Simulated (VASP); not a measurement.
# Cs3Sc2 (P3m1) in VASP: single point with PBE

Aim: the single point of Cs3Sc2 with PBE.

All numbers are computed with VASP 6.6.1; they aren't measurements. Logs are shortened: lines on timing, memory, paths and dates and some standing lists are left out, and cuts for length are marked.

## Step 1: The cell of the first run

It takes space group P3m1 (No. 156, trigonal). Conventional cell: a = 7.664 Å, b = 7.664 Å, c = 5.971 Å, α = 90.00°, β = 90.00°, γ = 120.00°. Cs (site symmetry m) has 4 Cs at 3.71 to 3.95 Å and 6 Sc at 3.74 to 4.86 Å within 4.9 Å. Sc (site symmetry 3m) has 5 Sc at 4.42 to 5.97 Å and 12 Cs at 4.85 to 4.86 Å within 6.0 Å. Sc (site symmetry 3m) has 6 Cs at 3.74 to 3.77 Å and 3 Sc at 4.42 Å within 4.9 Å.

The cell was generated, and may not be a known phase.

## Step 2: Single point, PBE

Input file INCAR:

```
SYSTEM = Cs3Sc2
PREC = Accurate
ENCUT = 500
EDIFF = 1E-6
ISMEAR = 0
SIGMA = 0.2
LREAL = .FALSE.
LASPH = .TRUE.
NELM = 120
ALGO = Normal
ISIF = 2
LWAVE = .FALSE.
LCHARG = .FALSE.
GGA = PE
NBANDS = 32
GGA_COMPAT = .FALSE.
```

Input file KPOINTS:

```
regular mesh
0
G
  3 3 3
  0 0 0
```

Input file POSCAR:

```
Cs3Sc2
1.0
    7.6635047101      0.0000000000      0.0000000000
   -3.8317523550      6.6367897609      0.0000000000
    0.0000000000      0.0000000000      5.9714570035
Cs Sc
3 2
Direct
    0.1614615306      0.8385384694      1.0203806316
    0.1614615306      0.3229230612      1.0203806316
    0.6770769388      0.8385384694      1.0203806316
    0.6666666667      0.3333333333      0.5215132587
    0.3333333333      0.6666666667      0.5235384065
```

Potentials or basis: VASP PAW PBE potentials, release 64 (Cs_sv, Sc_sv).

On the command line:

```bash
cat potpaw_PBE.64/Cs_sv/POTCAR potpaw_PBE.64/Sc_sv/POTCAR > POTCAR
mpirun -np 1 vasp_std > vasp.out
```

OUTCAR:

```text
SYSTEM = Cs3Sc2
   PREC = Accurate
   ENCUT = 500
   EDIFF = 1E-6
   ISMEAR = 0
   LREAL = .FALSE.
   LASPH = .TRUE.
   NELM = 120
   ISIF = 2
   GGA = PE

 ion  position               nearest neighbor table
   1  0.161  0.839  0.020-
   2  0.161  0.323  0.020-
   3  0.677  0.839  0.020-
   4  0.667  0.333  0.522-
   5  0.333  0.667  0.524-

  LATTYP: Found a hexagonal cell.
 ALAT       =     7.6635047101
 C/A-ratio  =     0.7792070638

  Lattice vectors:

 A1 = (   7.6635047101,   0.0000000000,   0.0000000000)
 A2 = (  -3.8317523550,   6.6367897609,   0.0000000000)
 A3 = (   0.0000000000,   0.0000000000,   5.9714570035)

Analysis of symmetry for initial positions (statically):
=====================================================================
 Subroutine PRICEL returns:
 Original cell was already a primitive cell.

 Routine SETGRP: Setting up the symmetry group for a
 hexagonal supercell.

 Subroutine GETGRP returns: Found  6 space group operations
 (whereof  6 operations were pure point group operations)
 out of a pool of 24 trial point group operations.

The static configuration has the point symmetry C_3v.

Analysis of symmetry for dynamics (positions and initial velocities):
=====================================================================
 Subroutine PRICEL returns:
 Original cell was already a primitive cell.

 Routine SETGRP: Setting up the symmetry group for a
 hexagonal supercell.

 Subroutine GETGRP returns: Found  6 space group operations
 (whereof  6 operations were pure point group operations)
 out of a pool of 24 trial point group operations.

The dynamic configuration has the point symmetry C_3v.

 Subroutine INISYM returns: Found  6 space group operations
 (whereof  6 operations are pure point group operations),
 and found     1 'primitive' translations

----------------------------------------------------------------------------------------

                                     Primitive cell

  volume of cell :     303.7147

  direct lattice vectors                    reciprocal lattice vectors
     7.663504710  0.000000000  0.000000000     0.130488600  0.075337628  0.000000000
    -3.831752355  6.636789761  0.000000000     0.000000000  0.150675257  0.000000000
     0.000000000  0.000000000  5.971457004     0.000000000  0.000000000  0.167463317

  length of vectors
     7.663504710  7.663504710  5.971457004     0.150675257  0.150675257  0.167463317

  position of ions in fractional coordinates (direct lattice)
     0.161461531  0.838538469  0.020380632
     0.161461531  0.322923061  0.020380632
     0.677076939  0.838538469  0.020380632
     0.666666667  0.333333333  0.521513259
     0.333333333  0.666666667  0.523538407

  ion indices of the primitive-cell ions
   primitive index   ion index
                 1           1
                 2           2
                 3           3
                 4           4
                 5           5

----------------------------------------------------------------------------------------

 KPOINTS: regular mesh

Automatic generation of k-mesh.
 Grid dimensions read from file:
 generate k-points for:    3    3    3

 Generating k-lattice:

  Cartesian coordinates                     Fractional coordinates (reciprocal lattice)
     0.043496200  0.025112543  0.000000000     0.333333333 -0.000000000  0.000000000
     0.000000000  0.050225086  0.000000000     0.000000000  0.333333333  0.000000000
     0.000000000  0.000000000  0.055821106     0.000000000  0.000000000  0.333333333

  Length of vectors
     0.050225086  0.050225086  0.055821106

  Shift w.r.t. Gamma in fractional coordinates (k-lattice)
     0.000000000  0.000000000  0.000000000

 Subroutine IBZKPT returns following result:
 ===========================================

 Found      7 irreducible k-points:

 Following reciprocal coordinates:
            Coordinates               Weight
  0.000000  0.000000  0.000000      1.000000
  0.333333 -0.000000  0.000000      6.000000
  0.333333  0.333333  0.000000      2.000000
  0.000000  0.000000  0.333333      2.000000
  0.333333 -0.000000  0.333333      6.000000
  0.000000  0.333333  0.333333      6.000000
  0.333333  0.333333  0.333333      4.000000
   k-points           NKPTS =      7   k-points in BZ     NKDIM =      7   number of bands    NBANDS=     32
   number of dos      NEDOS =    301   number of ions     NIONS =      5
   total plane-waves  NPLWV = 150528
   dimension x,y,z NGX =    56 NGY =   56 NGZ =   48
   dimension x,y,z NGXF=   112 NGYF=  112 NGZF=   96
   ions per type =               3   2
   NGX,Y,Z   is equivalent  to a cutoff of  12.15, 12.15, 13.36 a.u.
   NGXF,Y,Z  is equivalent  to a cutoff of  24.30, 24.30, 26.73 a.u.
 SYSTEM =  Cs3Sc2
   PREC   = accura    normal or accurate (medium, high low for compatibility)
   ISTART =      0    job   : 0-new  1-cont  2-samecut
   ICHARG =      2    charge: 1-file 2-atom 10-const
   ISPIN  =      1    spin polarized calculation?
   LNONCOLLINEAR =      F non collinear calculations
   LSORBIT =      F    spin-orbit coupling
   LASPH  =      T    aspherical Exc in radial PAW
   ENCUT  =  500.0 eV  36.75 Ry    6.06 a.u.  13.97 13.97 10.89*2*pi/ulx,y,z
   NELM   =    120;   NELMIN=  2; NELMDL= -5     # of ELM steps
   EDIFF  = 0.1E-05   stopping-criterion for ELM
   LREAL  =      F    real-space projection
   EDIFFG = 0.1E-04   stopping-criterion for IOM
   NSW    =      0    number of steps for IOM
   IBRION =     -1    ionic relax: 0-MD 1-quasi-New 2-CG
   NFREE  =      0    steps in history (QN), initial steepest desc. (CG)
   ISIF   =      2    stress and relaxation
   ISYM   =      2    0-nonsym 1-usesym 2-fastsym
   POTIM  = 0.5000    time-step for ionic-motion
   TEBEG  =    0.0;   TEEND  =   0.0 temperature during run
   PSTRESS=    0.0 pullay stress
   NELECT =      49.0000    total number of electrons
   NUPDOWN=      -1.0000    fix difference up-down
   EMIN   =  10.00;   EMAX   =-10.00  energy-range for DOS
   EFERMI =   0.00;   METHOD = LEGACY
   ISMEAR =     0;   SIGMA  =   0.20  broadening in eV -4-tet -1-fermi 0-gaus
   EFERMI_NEDOS =   21; number of points for ismear=-14 and -15
   IALGO  =     38    algorithm
   IMIX   =      4    mixing-type and parameters
     AMIX     =   0.40;   BMIX     =  1.00
     AMIX_MAG =   1.60;   BMIX_MAG =  1.00
  volume/ion in A,a.u.               =      60.74       409.91
  Fermi-wavevector in a.u.,A,eV,Ry     =   0.891220  1.684162 10.806741  0.794273
  Thomas-Fermi vector in A             =   2.013012
   LORBIT       =      0    0 simple, 1 ext, 2 COOP (PROOUT), +10 PAW based schemes
   GGA     = PE    functional components
   LHFCALC =     F    Hartree Fock is set to
   AEXX    =    0.0000 exact exchange contribution
   IVDW    =     0    specifies the selected vdW correction
   LEPSILON=     F    determine dielectric tensor
   LRPA    =     F    only Hartree local field effects (RPA)
 non-spin polarized calculation
 Gauss-broadening in eV      SIGMA  =   0.20
  energy-cutoff  :      500.00
  volume of cell :      303.71
 maximum number of plane-waves:      7740
 NGX is ok and might be reduce to    56

 number of electron      48.9999990 magnetization

 Free energy of the ion-electron system (eV)
  ---------------------------------------------------
  ext. energy  EPLUGINS =         0.00000000
  ---------------------------------------------------
  free energy    TOTEN  =        -8.99311108 eV

  energy without entropy =       -8.57867598  energy(sigma->0) =       -8.78589353

 E-fermi :   1.4326     XC(G=0):  -7.0033

 val. band max:        1.4302306401   @ k =   0.3333  -0.0000   0.3333
 cond. band min:       1.4571779053   @ k =   0.3333  -0.0000   0.0000
 fundamental gap:      0.0269472653
 Fermi energy:         1.4325570848

 k-point     1 :       0.0000    0.0000    0.0000
  band No.  band energies     occupation
      1     -49.7723      2.00000
      2     -49.2926      2.00000
      3     -28.4271      2.00000
      4     -28.3348      2.00000
      5     -28.3348      2.00000
      6     -27.9438      2.00000
[... 24 lines left out ...]
     31       2.1490      0.00000
     32       2.1490      0.00000

 k-point     2 :       0.3333   -0.0000    0.0000
  band No.  band energies     occupation
      1     -49.7723      2.00000
      2     -49.2926      2.00000
      3     -28.4271      2.00000
      4     -28.3348      2.00000
      5     -28.3348      2.00000
      6     -27.9438      2.00000
[... 24 lines left out ...]
     31       2.1225      0.00000
     32       2.3172      0.00000

 k-point     3 :       0.3333    0.3333    0.0000
  band No.  band energies     occupation
      1     -49.7723      2.00000
      2     -49.2926      2.00000
      3     -28.4272      2.00000
      4     -28.3348      2.00000
      5     -28.3348      2.00000
      6     -27.9438      2.00000
[... 24 lines left out ...]
     31       1.9983      0.00006
     32       2.0381      0.00002

 k-point     4 :       0.0000    0.0000    0.3333
  band No.  band energies     occupation
      1     -49.7723      2.00000
      2     -49.2926      2.00000
      3     -28.4272      2.00000
      4     -28.3348      2.00000
      5     -28.3348      2.00000
      6     -27.9437      2.00000
[... 24 lines left out ...]
     31       2.0330      0.00002
     32       2.0556      0.00001

 k-point     5 :       0.3333   -0.0000    0.3333
  band No.  band energies     occupation
      1     -49.7723      2.00000
      2     -49.2926      2.00000
      3     -28.4272      2.00000
      4     -28.3348      2.00000
      5     -28.3348      2.00000
      6     -27.9438      2.00000
[... 24 lines left out ...]
     31       2.0792      0.00000
     32       2.1043      0.00000

 k-point     6 :       0.0000    0.3333    0.3333
  band No.  band energies     occupation
      1     -49.7723      2.00000
      2     -49.2926      2.00000
      3     -28.4272      2.00000
      4     -28.3348      2.00000
      5     -28.3348      2.00000
      6     -27.9438      2.00000
[... 24 lines left out ...]
     31       2.0776      0.00001
     32       2.1035      0.00000

 k-point     7 :       0.3333    0.3333    0.3333
  band No.  band energies     occupation
      1     -49.7723      2.00000
      2     -49.2926      2.00000
      3     -28.4272      2.00000
      4     -28.3348      2.00000
      5     -28.3348      2.00000
      6     -27.9438      2.00000
[... 24 lines left out ...]
     31       2.0744      0.00001
     32       2.2040      0.00000

------------------------ aborting loop because EDIFF is reached ----------------------------------------

  FORCE on cell =-STRESS in cart. coord.  units (eV):
  Direction    XX          YY          ZZ          XY          YZ          ZX
  --------------------------------------------------------------------------------------
  -------------------------------------------------------------------------------------
  Total        0.2319589      0.2319589      0.0476270      0.0000000     -0.0000000     -0.0000000
  in kB        1.2236462      1.2236462      0.2512453      0.0000000     -0.0000000     -0.0000000
  external PRESSURE =       0.8995126 kB  Pullay stress =       0.0000000 kB

 VOLUME and BASIS-vectors are now :
 -----------------------------------------------------------------------------
  energy-cutoff  :      500.00
  volume of cell :      303.71
      direct lattice vectors                 reciprocal lattice vectors
     7.663504710  0.000000000  0.000000000     0.130488600  0.075337628  0.000000000
    -3.831752355  6.636789761  0.000000000     0.000000000  0.150675257  0.000000000
     0.000000000  0.000000000  5.971457004     0.000000000  0.000000000  0.167463317

 POSITION                                       TOTAL-FORCE (eV/Angst)
 -----------------------------------------------------------------------------------
     -1.97571      5.56520      0.12170        -0.041453      0.023933      0.013980
      0.00000      2.14317      0.12170        -0.000000     -0.047866      0.013980
      1.97571      5.56520      0.12170         0.041453      0.023933      0.013980
      3.83175      2.21226      3.11419         0.000000      0.000000      0.002658
     -0.00000      4.42453      3.12629         0.000000      0.000000     -0.044599
 -----------------------------------------------------------------------------------
    total drift:                                0.000000      0.000000     -0.000273

  FREE ENERGIE OF THE ION-ELECTRON SYSTEM (eV)
  ---------------------------------------------------
  free  energy   TOTEN  =        -8.9931110759 eV

  energy  without entropy=       -8.5786759760  energy(sigma->0) =       -8.78589353
```

It took 2.1 min on 1 thread of Intel Xeon 8481C, shared host; peak memory 0.4 GiB.

What came out:

```yaml
Free_energy: -8.9931 eV
Pressure: 0.1 GPa
Largest_force: 0.050 eV/Å
Band_gap_on_the_k_mesh: zero (an odd number of electrons rules out a gap without spin polarisation)
```

Forces on the atoms (eV/Å):
```
Cs  -0.041  0.024  0.014
Cs   0.000 -0.048  0.014
Cs   0.041  0.024  0.014
Sc   0.000  0.000  0.003
Sc   0.000  0.000 -0.045
```

Stress tensor (GPa, compression positive):
```
0.12 0.00 0.00
0.00 0.12 0.00
0.00 0.00 0.03
```

Levels at points of the mesh, in eV from the Fermi level:
```csv
k point,band 21,band 22,band 23,band 24,band 25,band 26,band 27,band 28,band 29,band 30
"(0.00, 0.00, 0.00)",-2.70,-0.95,-0.26,-0.06,-0.06,0.10,0.10,0.24,0.24,0.59
```

Caveat: spin-orbit coupling is left out, which moves the levels of the heavy elements.

The gap in the log of VASP goes by the Fermi energy; the results here count the filled bands.